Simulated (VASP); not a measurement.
# Hf3V2Si3 (C2/c) in VASP: single point with r2SCAN

Aim: the single point of Hf3V2Si3 with r2SCAN.

Everything below comes from runs of VASP 6.6.1. Logs are shortened: lines on timing, memory, paths and dates and some standing lists are left out, and cuts for length are marked.

### Step 1. The cell of the first run

The typed cell holds 16 atoms: a = 7.599 Å, b = 7.599 Å, c = 5.254 Å, α = 90.00°, β = 90.00°, γ = 60.00°.

### Step 2. Single point, r2SCAN

POSCAR reads:

```
Hf3V2Si3
1.0
    3.7997210000      6.5813060000      0.0000000000
   -3.7997210000      6.5813060000      0.0000000000
    0.0000000000      0.0000000000      5.2537330000
V Hf Si
4 6 6
Direct
    0.3333000000      0.3334000000      0.0000000000
    0.6666000000      0.6667000000      0.5000000000
    0.6667000000      0.6666000000      0.0000000000
    0.3334000000      0.3333000000      0.5000000000
    0.2440000000      0.7560000000      0.2500000000
    0.2440000000      0.0000000000      0.7500000000
    0.0000000000      0.2440000000      0.2500000000
    0.7560000000      0.2440000000      0.7500000000
    0.7560000000      0.0000000000      0.2500000000
    0.0000000000      0.7560000000      0.7500000000
    0.6100000000      0.3900000000      0.2500000000
    0.6100000000      0.0000000000      0.7500000000
    0.0000000000      0.6100000000      0.2500000000
    0.3900000000      0.6100000000      0.7500000000
    0.3900000000      0.0000000000      0.2500000000
    0.0000000000      0.3900000000      0.7500000000
```

INCAR.step1 reads:

```
PREC = Accurate
ENCUT = 520
ISMEAR = 1
SIGMA = 0.0357
LREAL = Auto
LASPH = True
NELM = 80
NBANDS = 82
GGA = PE
ALGO = Normal
EDIFF = 1E-4
LWAVE = True
LCHARG = False
```

INCAR.step2 reads:

```
PREC = Accurate
ENCUT = 520
EDIFF = 1E-6
ISMEAR = 1
SIGMA = 0.0357
LREAL = Auto
LASPH = True
NELM = 80
ALGO = Normal
ISIF = 2
LWAVE = False
LCHARG = True
METAGGA = R2SCAN
LMIXTAU = True
LELF = True
LVHAR = True
NBANDS = 82
ISTART = 1
```

KPOINTS reads:

```
Automatic mesh
0
Gamma
  4 4 5
```

Potentials or basis: VASP PAW PBE potentials, release 64 (V_sv, Hf_pv, Si).

On the command line:

```bash
cat potpaw_PBE.64/V_sv/POTCAR potpaw_PBE.64/Hf_pv/POTCAR potpaw_PBE.64/Si/POTCAR > POTCAR
cp INCAR.step1 INCAR
mpirun -np 1 vasp_std > vasp.out
cp INCAR.step2 INCAR
mpirun -np 1 vasp_std > vasp.out
```

OUTCAR:

```text
PREC = Accurate
   ENCUT = 520
   EDIFF = 1E-6
   ISMEAR = 1
   LREAL = Auto
   LASPH = True
   NELM = 80
   ISIF = 2
   METAGGA = R2SCAN
   ISTART = 1

 ion  position               nearest neighbor table
   1  0.333  0.333  0.000-   4 2.63   4 2.63  14 2.69  13 2.69  11 2.69  16 2.69  15 2.69  12 2.69
                             5 3.21  10 3.21   7 3.21   8 3.21   6 3.21   9 3.21
   2  0.667  0.667  0.500-   3 2.63   3 2.63  14 2.69  15 2.69  11 2.69  12 2.69  13 2.69  16 2.69
                             5 3.21   6 3.21   9 3.21   8 3.21  10 3.21   7 3.21
   3  0.667  0.667  0.000-   2 2.63   2 2.63  11 2.69  16 2.69  14 2.69  13 2.69  12 2.69  15 2.69
                             8 3.21   7 3.21  10 3.21   5 3.21   9 3.21   6 3.21
   4  0.333  0.333  0.500-   1 2.63   1 2.63  11 2.69  12 2.69  14 2.69  15 2.69  16 2.69  13 2.69
                             8 3.21   9 3.21   6 3.21   5 3.21   7 3.21  10 3.21
   5  0.244  0.756  0.250-  13 2.59  15 2.59  11 2.78  14 2.85  14 2.85   9 3.21   7 3.21   2 3.21
                             1 3.21   4 3.21   3 3.21  10 3.22   6 3.22  10 3.22   6 3.22
   6  0.244  0.000  0.750-  14 2.59  16 2.59  12 2.78  15 2.85  15 2.85  10 3.21   8 3.21   2 3.21
                             4 3.21   1 3.21   3 3.21   5 3.22   5 3.22   7 3.22   7 3.22
   7  0.000  0.244  0.250-  11 2.59  15 2.59  13 2.78  16 2.85  16 2.85   9 3.21   5 3.21   3 3.21
                             1 3.21   4 3.21   2 3.21   8 3.22   8 3.22   6 3.22   6 3.22
   8  0.756  0.244  0.750-  12 2.59  16 2.59  14 2.78  11 2.85  11 2.85  10 3.21   6 3.21   4 3.21
                             3 3.21   2 3.21   1 3.21   7 3.22   7 3.22   9 3.22   9 3.22
   9  0.756  0.000  0.250-  11 2.59  13 2.59  15 2.78  12 2.85  12 2.85   7 3.21   5 3.21   4 3.21
                             2 3.21   3 3.21   1 3.21   8 3.22   8 3.22  10 3.22  10 3.22
  10  0.000  0.756  0.750-  14 2.59  12 2.59  16 2.78  13 2.85  13 2.85   6 3.21   8 3.21   1 3.21
                             3 3.21   2 3.21   4 3.21   5 3.22   5 3.22   9 3.22   9 3.22
  11  0.610  0.390  0.250-   7 2.59   9 2.59   3 2.69   4 2.69   1 2.69   2 2.69   5 2.78   8 2.85
                             8 2.85  14 3.11  14 3.11
  12  0.610  0.000  0.750-   8 2.59  10 2.59   4 2.69   2 2.69   3 2.69   1 2.69   6 2.78   9 2.85
                             9 2.85  15 3.11  15 3.11
  13  0.000  0.610  0.250-   5 2.59   9 2.59   1 2.69   3 2.69   2 2.69   4 2.69   7 2.78  10 2.85
                            10 2.85  16 3.11  16 3.11
  14  0.390  0.610  0.750-   6 2.59  10 2.59   1 2.69   2 2.69   3 2.69   4 2.69   8 2.78   5 2.85
                             5 2.85  11 3.11  11 3.11
  15  0.390  0.000  0.250-   5 2.59   7 2.59   2 2.69   4 2.69   1 2.69   3 2.69   9 2.78   6 2.85
                             6 2.85  12 3.11  12 3.11
  16  0.000  0.390  0.750-   8 2.59   6 2.59   3 2.69   1 2.69   4 2.69   2 2.69  10 2.78   7 2.85
                             7 2.85  13 3.11  13 3.11

  LATTYP: Found a hexagonal cell.
 ALAT       =     7.5994386861
 C/A-ratio  =     0.6913317176

  Lattice vectors:

 A1 = (   3.7997210000,  -6.5813060000,   0.0000000000)
 A2 = (   3.7997210000,   6.5813060000,   0.0000000000)
 A3 = (   0.0000000000,   0.0000000000,   5.2537330000)

Analysis of symmetry for initial positions (statically):
=====================================================================
 Subroutine PRICEL returns:
 Original cell was already a primitive cell.

 Routine SETGRP: Setting up the symmetry group for a
 hexagonal supercell.

 Subroutine GETGRP returns: Found  4 space group operations
 (whereof  2 operations were pure point group operations)
 out of a pool of 24 trial point group operations.

The static configuration has the point symmetry S_2 .
 The point group associated with its full space group is C_2h.

Analysis of symmetry for dynamics (positions and initial velocities):
=====================================================================
 Subroutine PRICEL returns:
 Original cell was already a primitive cell.

 Routine SETGRP: Setting up the symmetry group for a
 hexagonal supercell.

 Subroutine GETGRP returns: Found  4 space group operations
 (whereof  2 operations were pure point group operations)
 out of a pool of 24 trial point group operations.

The dynamic configuration has the point symmetry S_2 .
 The point group associated with its full space group is C_2h.

 Subroutine INISYM returns: Found  4 space group operations
 (whereof  2 operations are pure point group operations),
 and found     1 'primitive' translations

----------------------------------------------------------------------------------------

                                     Primitive cell

  volume of cell :     262.7615

  direct lattice vectors                    reciprocal lattice vectors
     3.799721000  6.581306000  0.000000000     0.131588609  0.075972763  0.000000000
    -3.799721000  6.581306000  0.000000000    -0.131588609  0.075972763  0.000000000
[... 62 lines left out ...]

 Subroutine IBZKPT returns following result:
 ===========================================

 Found     27 irreducible k-points:

 Following reciprocal coordinates:
            Coordinates               Weight
  0.000000  0.000000  0.000000      1.000000
  0.250000  0.000000  0.000000      4.000000
  0.250000  0.250000  0.000000      2.000000
  0.500000  0.000000  0.000000      2.000000
  0.500000  0.500000  0.000000      1.000000
  0.500000  0.250000  0.000000      4.000000
[... 16 lines left out ...]
  0.500000  0.000000  0.400000      4.000000
  0.500000  0.500000  0.400000      2.000000
 [... further k-points ...]
   k-points           NKPTS =     27   k-points in BZ     NKDIM =     27   number of bands    NBANDS=     82
   number of dos      NEDOS =    301   number of ions     NIONS =     16
   total plane-waves  NPLWV = 144000
   dimension x,y,z NGX =    60 NGY =   60 NGZ =   40
   dimension x,y,z NGXF=   120 NGYF=  120 NGZF=   80
   ions per type =               4   6   6
   NGX,Y,Z   is equivalent  to a cutoff of  13.13, 13.13, 12.66 a.u.
   NGXF,Y,Z  is equivalent  to a cutoff of  26.25, 26.25, 25.31 a.u.
 SYSTEM =  unknown system
   PREC   = accura    normal or accurate (medium, high low for compatibility)
   ISTART =      1    job   : 0-new  1-cont  2-samecut
   ICHARG =      0    charge: 1-file 2-atom 10-const
   ISPIN  =      1    spin polarized calculation?
   LNONCOLLINEAR =      F non collinear calculations
   LSORBIT =      F    spin-orbit coupling
   LASPH  =      T    aspherical Exc in radial PAW
   ENCUT  =  520.0 eV  38.22 Ry    6.18 a.u.  14.13 14.13  9.77*2*pi/ulx,y,z
   NELM   =     80;   NELMIN=  2; NELMDL=  0     # of ELM steps
   EDIFF  = 0.1E-05   stopping-criterion for ELM
   LREAL  =      T    real-space projection
   EDIFFG = 0.1E-04   stopping-criterion for IOM
   NSW    =      0    number of steps for IOM
   IBRION =     -1    ionic relax: 0-MD 1-quasi-New 2-CG
   NFREE  =      0    steps in history (QN), initial steepest desc. (CG)
   ISIF   =      2    stress and relaxation
   ISYM   =      2    0-nonsym 1-usesym 2-fastsym
   POTIM  = 0.5000    time-step for ionic-motion
   TEBEG  =    0.0;   TEEND  =   0.0 temperature during run
   PSTRESS=    0.0 pullay stress
   NELECT =     136.0000    total number of electrons
   NUPDOWN=      -1.0000    fix difference up-down
   EMIN   =  10.00;   EMAX   =-10.00  energy-range for DOS
   EFERMI =   0.00;   METHOD = LEGACY
   ISMEAR =     1;   SIGMA  =   0.04  broadening in eV -4-tet -1-fermi 0-gaus
   EFERMI_NEDOS =   21; number of points for ismear=-14 and -15
   IALGO  =     38    algorithm
   IMIX   =      4    mixing-type and parameters
     AMIX     =   0.40;   BMIX     =  1.00
     AMIX_MAG =   1.60;   BMIX_MAG =  1.00
  volume/ion in A,a.u.               =      16.42       110.83
  Fermi-wavevector in a.u.,A,eV,Ry     =   1.314419  2.483892 23.506754  1.727698
  Thomas-Fermi vector in A             =   2.444673
   LORBIT       =      0    0 simple, 1 ext, 2 COOP (PROOUT), +10 PAW based schemes
   METAGGA = R2SCAN    functional components
   LHFCALC =     F    Hartree Fock is set to
   AEXX    =    0.0000 exact exchange contribution
   IVDW    =     0    specifies the selected vdW correction
   LEPSILON=     F    determine dielectric tensor
   LRPA    =     F    only Hartree local field effects (RPA)
 non-spin polarized calculation
 Methfessel and Paxton  Order N= 1 SIGMA  =   0.04
  energy-cutoff  :      520.00
  volume of cell :      262.76
 maximum number of plane-waves:      7105
 NGX is ok and might be reduce to    60

 number of electron     136.0000033 magnetization

 Free energy of the ion-electron system (eV)
  ---------------------------------------------------
  ext. energy  EPLUGINS =         0.00000000
  ---------------------------------------------------
  free energy    TOTEN  =      -391.85628040 eV

  energy without entropy =     -391.85673799  energy(sigma->0) =     -391.85643293

 E-fermi :   7.7403     XC(G=0): -12.6679

 val. band max:        7.7097314148   @ k =   0.0000   0.0000   0.2000
 cond. band min:       7.7454772066   @ k =   0.5000  -0.2500   0.4000
 fundamental gap:      0.0357457917
 Fermi energy:         7.7402885539

 k-point     1 :       0.0000    0.0000    0.0000
  band No.  band energies     occupation
      1     -59.0971      2.00000
      2     -59.0970      2.00000
      3     -59.0205      2.00000
      4     -59.0204      2.00000
      5     -32.0009      2.00000
      6     -32.0003      2.00000
[... 1981 lines left out ...]
     79       9.1026      0.00000
     80       9.2781      0.00000

 [... further k-points ...]

 [bands above 80 left out]

------------------------ aborting loop because EDIFF is reached ----------------------------------------

  FORCE on cell =-STRESS in cart. coord.  units (eV):
  Direction    XX          YY          ZZ          XY          YZ          ZX
  --------------------------------------------------------------------------------------
  -------------------------------------------------------------------------------------
  Total       -1.4811743     -1.4790003    -17.3134968      0.0000000     -0.0016751      0.0000000
  in kB       -9.0313973     -9.0181416   -105.5683146      0.0000000     -0.0102140      0.0000000
  external PRESSURE =     -41.2059512 kB  Pullay stress =       0.0000000 kB

 VOLUME and BASIS-vectors are now :
 -----------------------------------------------------------------------------
  energy-cutoff  :      520.00
  volume of cell :      262.76
      direct lattice vectors                 reciprocal lattice vectors
     3.799721000  6.581306000  0.000000000     0.131588609  0.075972763  0.000000000
    -3.799721000  6.581306000  0.000000000    -0.131588609  0.075972763  0.000000000
     0.000000000  0.000000000  5.253733000     0.000000000  0.000000000  0.190340849

 POSITION                                       TOTAL-FORCE (eV/Angst)
 -----------------------------------------------------------------------------------
     -0.00038      4.38776      0.00000         0.006061     -0.002316      0.000001
     -0.00038      8.77486      2.62687         0.006061      0.002316     -0.000001
      0.00038      8.77486      0.00000        -0.006061      0.002316     -0.000001
      0.00038      4.38776      2.62687        -0.006061     -0.002316      0.000001
     -1.94546      6.58131      1.31343         1.275812     -0.000000      0.000000
      0.92713      1.60584      3.94030         0.638133      1.105247     -0.000245
[... 8 lines left out ...]
      1.48189      2.56671      1.31343         0.738198      1.279070     -0.000672
     -1.48189      2.56671      3.94030        -0.738198      1.279070     -0.000672
 -----------------------------------------------------------------------------------
    total drift:                               -0.000000      0.000000      0.000000

  FREE ENERGIE OF THE ION-ELECTRON SYSTEM (eV)
  ---------------------------------------------------
  free  energy   TOTEN  =      -391.8562803975 eV

  energy  without entropy=     -391.8567379887  energy(sigma->0) =     -391.85643293
```

It took 2.2 h on 1 thread of Oxide Virtual Turin-like, shared host; peak memory 0.61 GiB.

What came out:

```
Free energy            : -391.8563 eV
Pressure               : -4.1 GPa
Largest force          : 1.477 eV/Å
Band gap on the k mesh : zero (bands 68 and 69 overlap by 0.10 eV)
```

Forces in eV/Å, atoms in the order of the input:
```
V    0.006 -0.002  0.000
V    0.006  0.002  0.000
V   -0.006  0.002  0.000
V   -0.006 -0.002  0.000
Hf   1.276  0.000  0.000
Hf   0.638  1.105  0.000
Hf  -0.638  1.105  0.000
Hf  -1.276  0.000  0.000
Hf  -0.638 -1.105  0.000
Hf   0.638 -1.105  0.000
Si  -1.476  0.000  0.000
Si  -0.738 -1.279  0.001
Si   0.738 -1.279  0.001
Si   1.476  0.000  0.000
Si   0.738  1.279 -0.001
Si  -0.738  1.279 -0.001
```

Levels at points of the mesh, in eV from the Fermi level:
| k point | band 65 | band 66 | band 67 | band 68 | band 69 | band 70 | band 71 | band 72 |
| --- | --- | --- | --- | --- | --- | --- | --- | --- |
| (0.00, 0.00, 0.00) | -1.08 | -1.08 | -0.29 | -0.29 | 0.12 | 0.53 | 0.53 | 0.76 |
| (0.50, 0.00, 0.00) | -1.16 | -0.85 | -0.58 | 0.02 | 0.26 | 0.66 | 0.95 | 0.99 |
| (0.50, 0.50, 0.00) | -1.16 | -0.85 | -0.59 | 0.02 | 0.26 | 0.66 | 0.95 | 0.99 |

Caveat: the stress differs along the axes, from -11 to -1 GPa; the PAW data sets were made with another functional, which shifts forces and pressure a little; spin-orbit coupling is left out, which moves the levels of the heavy elements.

The gap in the log of VASP goes by the Fermi energy; the results here count the filled bands.